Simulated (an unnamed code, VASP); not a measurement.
# TiC: VASP beside the unnamed code

```
CELL_PARAMETERS angstrom
3.08463 0.00000 0.00000
-1.54232 2.67137 0.00000
0.00000 0.00000 14.83634
ATOMIC_POSITIONS crystal
Ti 0.00000 0.00000 0.00000
Ti 0.33333 0.66667 0.16689
Ti 0.66667 0.33333 0.33311
Ti 0.00000 0.00000 0.50000
Ti 0.66667 0.33333 0.66689
Ti 0.33333 0.66667 0.83311
C 0.66667 0.33333 0.08406
C 0.00000 0.00000 0.25000
C 0.33333 0.66667 0.41594
C 0.33333 0.66667 0.58406
C 0.00000 0.00000 0.75000
C 0.66667 0.33333 0.91594
```

Alike in both runs: functional PBE; k mesh 12 × 12 × 3; occupations gaussian, width 0.1 eV; no spin polarisation.

The unnamed code relaxed the structure, and its values are those at the end. VASP's run is a single point on that final structure, the one shown.

|  | VASP | unnamed code |
| --- | --- | --- |
| version | VASP 6.6.1 | unnamed code |
| potentials or method | VASP PAW PBE potentials, release 64 (Ti_sv, C) | scalar-relativistic, plane waves, PAW |
| plane-wave cutoff (eV) | 600 | 420 |
| valence electrons in the cell | 96 | 96 |

|  | VASP | unnamed code | unnamed code less VASP |
| --- | --- | --- | --- |
| gap on the k mesh at the Fermi level (eV) | none | none | - |
| pressure (GPa) | 0.1 | 0.0 | -0.09 |

A gap of «none» marks a metal or a gap that the smearing closes.

How long it took:

|  | VASP | unnamed code |
| --- | --- | --- |
| wall time | not given | 114 s |
| run on | 1 core | 1 thread |
| processor | virtual AMD Turin | AMD EPYC 7R43 (Zen 3) |
| launch command | `mpirun -np 1 vasp_std > vasp.out` | `dft run input.yaml --threads 1 --pin off --max-ram 2560MiB --backend cpu --events-out ev --progress --plain --runs-dir out` |

Each time is that of a single run on a host shared with other jobs, which can slow it. The unnamed code's time covers its whole relaxation, of 8 steps. The unnamed code was a development build. These times show the scale of the cost.
